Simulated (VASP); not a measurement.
Crystal: Co.

```
Co
1.0
     2.28685    0.00000    0.00000
     0.00000    2.28685    0.00000
     0.00000    0.00000    2.28685
Co
1
Direct
  0.00000 0.00000 0.00000
```

This isn't the form of Co at room conditions, which is hcp.

| Quantity | Value |
| --- | --- |
| Program | VASP 6.6.1 |
| Task | relaxation of cell and atoms |
| Functional | BLYP |
| Potentials or basis | VASP PAW PBE potentials, release 64 (Co_sv) |
| Cutoff | 690 eV |
| k mesh | 14 × 14 × 14 |
| Occupations | fermi-dirac, width 0.05 eV |
| Spin | collinear spin, ferromagnetic start |
| Starting moments | [1.7] μB |

At the start: pressure 15.6 GPa; volume 11.96 Å³/atom.

Question: How do energy, volume and symmetry change on relaxing?

Answer: Over 3 steps the energy falls by 62.8 meV/atom and the volume is 13.30 Å³/atom (+11.2 %); space group Pm-3m (No. 221, to 0.1 Å) before and after; moment 1.87 μB per cell.

The path:
| step | energy change (eV) | largest force (eV/Å) | pressure (GPa) | volume (Å³) |
| --- | --- | --- | --- | --- |
| 1 | 0.0000 | 0.0000 | 15.56 | 11.96 |
| 2 | -0.0433 | 0.0000 | -7.53 | 14.08 |
| 3 | -0.0628 | 0.0000 | -0.07 | 13.30 |

Final structure:
```
Co
1.0
     2.36923    0.00000    0.00000
     0.00000    2.36923    0.00000
     0.00000    0.00000    2.36923
Co
1
Direct
  0.00000 0.00000 0.00000
```

Caveat: the PAW data sets were made with another functional, which shifts forces and pressure a little.

Time and hardware: the BLYP cell relaxation behind this took 86 s of wall time on one MPI rank of Intel Xeon Platinum 8488C (Sapphire Rapids). Command: `mpirun -np 1 vasp_std > vasp.out`. The host was shared, so the time is rough.
